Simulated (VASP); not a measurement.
# BP (Imm2) in VASP: G0W0 quasiparticle levels with PBE

Aim: the G0W0 quasiparticle levels of BP with PBE.

Program: VASP 6.6.1. These are calculated values, not measurements. Logs are shortened: lines on timing, memory, paths and dates and some standing lists are left out, and cuts for length are marked.

## 1. The cell of the first run

The structure is orthorhombic, space group Imm2 (No. 44). The conventional cell has a = 3.176 Å, b = 3.240 Å, c = 4.537 Å, α = 90.00°, β = 90.00°, γ = 90.00°. Within 2.6 Å of B (site symmetry mm2) lie 4 P at 1.96 to 1.97 Å. P (site symmetry mm2) has 4 B at 1.96 to 1.97 Å within 2.6 Å.

## 2. G0W0 quasiparticle levels, PBE

Contents of POSCAR:

```
BP
1.0
   -0.0226831568      2.2683156780      2.2683156780
    2.2683156780     -0.0226831568      2.2683156780
    2.2456325213      2.2456325213      0.0000000000
B P
1 1
Direct
   -0.0007706352     -0.0007706352      0.0007706352
    0.2507706352      0.2507706352      0.2492293648
```

Contents of INCAR.step1:

```
  PREC = Accurate
  ENCUT = 500
  EDIFF = 1E-8
  ISMEAR = 0
  SIGMA = 0.01
  LREAL = F
  LASPH = T
  NELM = 80
  ALGO = Normal
  LWAVE = T
  LCHARG = F
  GGA = PE
```

Contents of INCAR.step2:

```
  PREC = Accurate
  ENCUT = 500
  EDIFF = 1E-8
  ISMEAR = 0
  SIGMA = 0.01
  LREAL = F
  LASPH = T
  NELM = 1
  ALGO = Exact
  LWAVE = T
  LCHARG = F
  GGA = PE
  NBANDS = 101
  LOPTICS = T
  ISTART = 1
```

Contents of INCAR.step3:

```
  PREC = Accurate
  ENCUT = 500
  EDIFF = 1E-8
  ISMEAR = 0
  SIGMA = 0.01
  LREAL = F
  LASPH = T
  ALGO = EVGW0
  LWAVE = F
  LCHARG = F
  GGA = PE
  NELMGW = 1
  NBANDS = 101
  ENCUTGW = 150.0
  NOMEGA = 96
  PRECFOCK = Fast
  ISTART = 1
  NBANDSGW = 12
  OMEGAMAX = 20
```

Contents of KPOINTS:

```
regular mesh
0
Gamma
  6 6 6
```

Potentials or basis: VASP PAW PBE potentials, release 64 (B_GW, P_GW).

Command:

```sh
$ cat potpaw_PBE.64/B_GW/POTCAR potpaw_PBE.64/P_GW/POTCAR > POTCAR
$ cp INCAR.step1 INCAR
$ mpirun -np 1 vasp_std > vasp.out
$ cp INCAR.step2 INCAR
$ mpirun -np 1 vasp_std > vasp.out
$ cp INCAR.step3 INCAR
$ mpirun -np 1 vasp_std > vasp.out
```

OUTCAR:

```text
PREC = Accurate
   ENCUT = 500
   EDIFF = 1E-8
   ISMEAR = 0
   LREAL = F
   LASPH = T
   GGA = PE
   NELMGW = 1
   ENCUTGW = 150.0
   PRECFOCK = Fast
   ISTART = 1

 ion  position               nearest neighbor table
   1  0.999  0.999  0.001-   2 1.96   2 1.96   2 1.97   2 1.97
   2  0.251  0.251  0.249-   1 1.96   1 1.96   1 1.97   1 1.97

  LATTYP: Found a body centered orthorhombic cell.
 ALAT       =     3.1758039677
 B/A-ratio  =     1.0202020202
 C/A-ratio  =     1.4284985478

  Lattice vectors:

 A1 = (   0.0226831568,  -2.2683156780,  -2.2683156780)
 A2 = (  -0.0226831567,   2.2683156781,  -2.2683156780)
 A3 = (   2.2683156780,  -0.0226831568,   2.2683156780)

Analysis of symmetry for initial positions (statically):
=====================================================================
 Subroutine PRICEL returns:
 Original cell was already a primitive cell.

 Routine SETGRP: Setting up the symmetry group for a
 body centered orthorhombic supercell.

 Subroutine GETGRP returns: Found  4 space group operations
 (whereof  4 operations were pure point group operations)
 out of a pool of  8 trial point group operations.

The static configuration has the point symmetry C_2v.

Analysis of symmetry for dynamics (positions and initial velocities):
=====================================================================
 Subroutine PRICEL returns:
 Original cell was already a primitive cell.

 Routine SETGRP: Setting up the symmetry group for a
 body centered orthorhombic supercell.

 Subroutine GETGRP returns: Found  4 space group operations
 (whereof  4 operations were pure point group operations)
 out of a pool of  8 trial point group operations.

The dynamic configuration has the point symmetry C_2v.

 Subroutine INISYM returns: Found  4 space group operations
 (whereof  4 operations are pure point group operations),
 and found     1 'primitive' translations

----------------------------------------------------------------------------------------

                                     Primitive cell

  volume of cell :      23.3398

  direct lattice vectors                    reciprocal lattice vectors
    -0.022683157  2.268315678  2.268315678    -0.218245419  0.218245419  0.220427873
     2.268315678 -0.022683157  2.268315678     0.218245419 -0.218245419  0.220427873
     2.245632521  2.245632521  0.000000000     0.222654417  0.222654417 -0.220427873

  length of vectors
     3.207962992  3.207962992  3.175803968     0.379276380  0.379276380  0.384367566

  position of ions in fractional coordinates (direct lattice)
     0.999229365  0.999229365  0.000770635
     0.250770635  0.250770635  0.249229365

  ion indices of the primitive-cell ions
   primitive index   ion index
                 1           1
                 2           2

----------------------------------------------------------------------------------------

 KPOINTS: regular mesh

Automatic generation of k-mesh.
 Grid dimensions read from file:
 generate k-points for:    6    6    6

 Generating k-lattice:

  Cartesian coordinates                     Fractional coordinates (reciprocal lattice)
    -0.036374236  0.036374236  0.036737979     0.166666667  0.000000000  0.000000000
     0.036374236 -0.036374236  0.036737979     0.000000000  0.166666667  0.000000000
     0.037109070  0.037109070 -0.036737979     0.000000000  0.000000000  0.166666667

  Length of vectors
     0.063212730  0.063212730  0.064061261

  Shift w.r.t. Gamma in fractional coordinates (k-lattice)
     0.000000000  0.000000000  0.000000000

 Subroutine IBZKPT returns following result:
 ===========================================

 Found     46 irreducible k-points:

 Following reciprocal coordinates:
            Coordinates               Weight
  0.000000  0.000000  0.000000      1.000000
  0.166667  0.000000  0.000000      4.000000
  0.333333  0.000000  0.000000      4.000000
  0.500000 -0.000000  0.000000      2.000000
  0.166667  0.166667  0.000000      2.000000
  0.333333  0.166667  0.000000      4.000000
[... 16 lines left out ...]
 -0.166667  0.333333  0.166667      4.000000
  0.500000  0.500000  0.166667      4.000000
 [... further k-points ...]
   k-points           NKPTS =     46   k-points in BZ     NKDIM =    216   number of bands    NBANDS=    101
   number of dos      NEDOS =    301   number of ions     NIONS =      2
   total plane-waves  NPLWV =  13824
   dimension x,y,z NGX =    24 NGY =   24 NGZ =   24
   dimension x,y,z NGXF=    48 NGYF=   48 NGZF=   48
   ions per type =               1   1
   NGX,Y,Z   is equivalent  to a cutoff of  12.44, 12.44, 12.56 a.u.
   NGXF,Y,Z  is equivalent  to a cutoff of  24.87, 24.87, 25.13 a.u.
 SYSTEM =  unknown system
   PREC   = accura    normal or accurate (medium, high low for compatibility)
   ISTART =      1    job   : 0-new  1-cont  2-samecut
   ICHARG =      0    charge: 1-file 2-atom 10-const
   ISPIN  =      1    spin polarized calculation?
   LNONCOLLINEAR =      F non collinear calculations
   LSORBIT =      F    spin-orbit coupling
   LASPH  =      T    aspherical Exc in radial PAW
   ENCUT  =  500.0 eV  36.75 Ry    6.06 a.u.   5.85  5.85  5.79*2*pi/ulx,y,z
   NELM   =     60;   NELMIN=  2; NELMDL=  0     # of ELM steps
   EDIFF  = 0.1E-07   stopping-criterion for ELM
   LREAL  =      F    real-space projection
   EDIFFG = 0.1E-06   stopping-criterion for IOM
   NSW    =      0    number of steps for IOM
   IBRION =     -1    ionic relax: 0-MD 1-quasi-New 2-CG
   NFREE  =      0    steps in history (QN), initial steepest desc. (CG)
   ISIF   =      0    stress and relaxation
   ISYM   =      3    0-nonsym 1-usesym 2-fastsym
   POTIM  = 0.5000    time-step for ionic-motion
   TEBEG  =    0.0;   TEEND  =   0.0 temperature during run
   PSTRESS=    0.0 pullay stress
   NELECT =       8.0000    total number of electrons
   NUPDOWN=      -1.0000    fix difference up-down
   EMIN   =  10.00;   EMAX   =-10.00  energy-range for DOS
   EFERMI =   0.00;   METHOD = LEGACY
   ISMEAR =     0;   SIGMA  =   0.01  broadening in eV -4-tet -1-fermi 0-gaus
   EFERMI_NEDOS =   21; number of points for ismear=-14 and -15
   IALGO  =     38    algorithm
   IMIX   =      4    mixing-type and parameters
     AMIX     =   0.40;   BMIX     =  1.00
     AMIX_MAG =   1.60;   BMIX_MAG =  1.00
  volume/ion in A,a.u.               =      11.67        78.75
  Fermi-wavevector in a.u.,A,eV,Ry     =   1.145704  2.165067 17.859523  1.312638
  Thomas-Fermi vector in A             =   2.282391
   LORBIT       =      0    0 simple, 1 ext, 2 COOP (PROOUT), +10 PAW based schemes
   GGA     = PE    functional components
   LHFCALC =     T    Hartree Fock is set to
   PRECFOCK=fast      Normal, Fast or Accurate (Low or Medium for compatibility)
   ENCUT4O =  -1.0   cutoff for four orbital integrals eV
   NKREDX  =     1    reduce k-point grid by
   NKREDY  =     1    reduce k-point grid by
   NKREDZ  =     1    reduce k-point grid by
   AEXX    =    1.0000 exact exchange contribution
   HFSCREEN=    0.0000 screening length (either q_TF or 0.3 A-1)
   HFSCREENC=   0.0000 screening length for correlation (either q_TF or 0.3 A-1)
   ENCUTFOCK=  -1.0 apply spherical cutoff to Coloumb kernel
   IVDW    =     0    specifies the selected vdW correction
   LEPSILON=     F    determine dielectric tensor
   LRPA    =     F    only Hartree local field effects (RPA)
   LRPAFORCE           =     F    calculate RPA forces
   ENCUTGW             = 150.0    cutoff for response function in eV
   ENCUTGWSOFT         = 120.0    soft cutoff for Coulomb kernel in GW response function in eV
   ENCUTLF             =  -1.0    cutoff for local field effects
   NELMGW              =     1    number of iterations in solving QP/BSE equation
   NELMHF              =     1    number of iterations in the inner HF iteration
   NKREDLFX            =     1    NKREDLFY  =   1   NKREDLFZ  =   1
 non-spin polarized calculation
 Gauss-broadening in eV      SIGMA  =   0.01
  energy-cutoff  :      500.00
  volume of cell :       23.34
 maximum number of plane-waves:       603
  NGX = 14; NGY = 14; NGZ = 14
   NGX = 11   NGY = 11   NGZ = 11
 maximum number of plane-waves:       113
 NGX is ok and might be reduce to    14

 QP shifts <psi_nk| G(iteration)W_0 |psi_nk>: iteration 1
 for sc-GW calculations column KS-energies equals QP-energies in previous step
 and V_xc(KS)=  KS-energies - (<T + V_ion + V_H > + <T+V_H+V_ion>^1  + <V_x>^1)

 k-point   1 :       0.0000    0.0000    0.0000
  band No.  KS-energies  QP-energies   sigma(KS)   V_xc(KS)     V^pw_x(r,r')   Z            occupation Imag(sigma)

      1      -8.3231      -9.0449     -13.1173     -12.0620     -20.4874       0.6839       2.0000       1.3014
      2       7.0706       6.5546     -13.9155     -13.2612     -14.8857       0.7885       2.0000       0.0192
      3       7.1434       6.6310     -13.9548     -13.3050     -14.9332       0.7887       2.0000       0.0193
      4       7.2307       6.7234     -13.9964     -13.3525     -14.9806       0.7880       2.0000       0.0194
      5      10.3865      10.7580     -11.5891     -12.0617      -7.1811       0.7861       0.0000      -0.0543
      6      10.5358      10.9126     -11.6004     -12.0805      -7.1425       0.7848       0.0000      -0.0555
      7      10.7238      11.1080     -11.6091     -12.0996      -7.0941       0.7834       0.0000      -0.0568
      8      14.5584      14.9243     -12.2759     -12.7628      -6.2207       0.7515       0.0000      -0.1254
      9      18.6859      18.6014      -9.5739      -9.4659      -3.3712       0.7829       0.0000      -0.3073
     10      19.1690      19.6335     -11.1608     -11.7615      -4.9761       0.7732       0.0000      -0.2685
     11      19.1772      19.6424     -11.1607     -11.7615      -4.9756       0.7742       0.0000      -0.2685
     12      22.7973      22.8465      -9.8948      -9.9582      -2.8296       0.7764       0.0000      -0.6807

 k-point   2 :       0.1667    0.0000    0.0000
  band No.  KS-energies  QP-energies   sigma(KS)   V_xc(KS)     V^pw_x(r,r')   Z            occupation Imag(sigma)

      1      -7.8331      -8.5697     -13.1545     -12.1039     -20.3401       0.7011       2.0000       1.2391
      2       4.2203       3.5802     -13.4830     -12.6491     -15.4048       0.7675       2.0000       0.0394
      3       6.4846       5.9515     -13.7886     -13.1091     -14.9301       0.7847       2.0000       0.0220
      4       6.5801       6.0494     -13.8435     -13.1671     -15.0030       0.7846       2.0000       0.0221
      5      11.1926      11.5428     -11.7620     -12.2099      -7.0992       0.7819       0.0000      -0.0606
      6      11.4101      11.8030     -11.7161     -12.2197      -6.9979       0.7800       0.0000      -0.0621
      7      11.5902      11.9997     -11.7179     -12.2445      -6.9292       0.7778       0.0000      -0.0643
      8      15.8018      16.1651     -12.1540     -12.6432      -5.7794       0.7427       0.0000      -0.1755
      9      18.0042      18.3508     -10.7058     -11.1515      -4.6971       0.7776       0.0000      -0.2419
     10      18.1312      18.4831     -10.7362     -11.1887      -4.7125       0.7776       0.0000      -0.2472
     11      19.9090      19.9180      -9.8399      -9.8516      -3.3743       0.7743       0.0000      -0.3790
     12      22.2760      22.2793      -9.8444      -9.8486      -2.9734       0.7744       0.0000      -0.5775
[... 324 lines left out ...]
      1      -5.2443      -5.9318     -13.3671     -12.4053     -19.5954       0.7148       2.0000       0.8456
      2       0.6624      -0.0701     -13.6796     -12.6709     -17.3850       0.7263       2.0000       0.1541
      3       2.1108       1.4066     -12.9925     -12.0528     -15.6885       0.7495       2.0000       0.0738
      4       3.9105       3.2517     -13.3337     -12.4749     -15.3822       0.7672       2.0000       0.0410
      5      11.2203      11.5409     -11.2476     -11.6571      -6.4467       0.7830       0.0000      -0.0649
      6      12.7883      13.0340     -10.6863     -10.9998      -5.6220       0.7838       0.0000      -0.0783
      7      13.8262      14.2383     -11.6807     -12.2224      -6.0288       0.7608       0.0000      -0.1047
      8      16.7072      17.1787     -12.0515     -12.6860      -5.5046       0.7432       0.0000      -0.2328
      9      19.7193      20.1051     -11.4925     -12.0085      -4.3785       0.7477       0.0000      -0.4270
     10      20.5940      20.9600     -11.3829     -11.8644      -4.4789       0.7601       0.0000      -0.4603
     11      24.5881      24.9956     -11.8729     -12.4260      -3.9110       0.7367       0.0000      -0.8106
     12      25.8414      25.9326     -10.2943     -10.4152      -2.9041       0.7548       0.0000      -0.7821

 k-point  24 :       0.5000    0.5000    0.1667
  band No.  KS-energies  QP-energies   sigma(KS)   V_xc(KS)     V^pw_x(r,r')   Z            occupation Imag(sigma)

      1      -4.1929      -4.8552     -13.4673     -12.5435     -19.2748       0.7170       2.0000       0.6874
      2      -0.3813      -1.1238     -13.6962     -12.6630     -17.9563       0.7187       2.0000       0.2332
      3       2.0384       1.3288     -12.9535     -12.0072     -15.6870       0.7498       2.0000       0.0746
      4       3.3082       2.6200     -13.4365     -12.5318     -15.7608       0.7607       2.0000       0.0485
      5       8.8927       9.0678     -10.6034     -10.8228      -6.3296       0.7981       0.0000      -0.0522
      6      11.5609      11.8217     -10.9263     -11.2577      -6.0667       0.7869       0.0000      -0.0667
      7      17.1292      17.6025     -11.8178     -12.4529      -5.1258       0.7452       0.0000      -0.2625
      8      17.2869      17.7314     -12.0136     -12.6123      -5.2478       0.7425       0.0000      -0.2742
      9      20.8645      21.2935     -11.7325     -12.3088      -4.3167       0.7444       0.0000      -0.5094
     10      22.0889      22.5037     -11.4181     -11.9669      -4.2027       0.7558       0.0000      -0.5725
     11      24.7558      25.1323     -12.0075     -12.5171      -4.0753       0.7387       0.0000      -0.8139
     12      26.1329      26.5521     -11.8489     -12.4081      -4.1266       0.7496       0.0000      -0.9425

 [... further k-points ...]
```

Wall time 7.3 min (1 thread of Intel Xeon 6975P-C (Granite Rapids), shared host); peak memory 0.58 GiB.

What came out:

```
Quasiparticle gap                                   : 1.79 eV
Least direct quasiparticle gap                      : 4.03 eV
Band gap of the starting levels on the mesh         : 1.15 eV
Least direct gap of the starting levels on the mesh : 3.16 eV
```

Caveat: the k points lie up to 0.40 Å⁻¹ apart; bands, screening cutoff and mesh are small and nothing is extrapolated, so the quasiparticle values aren't converged.
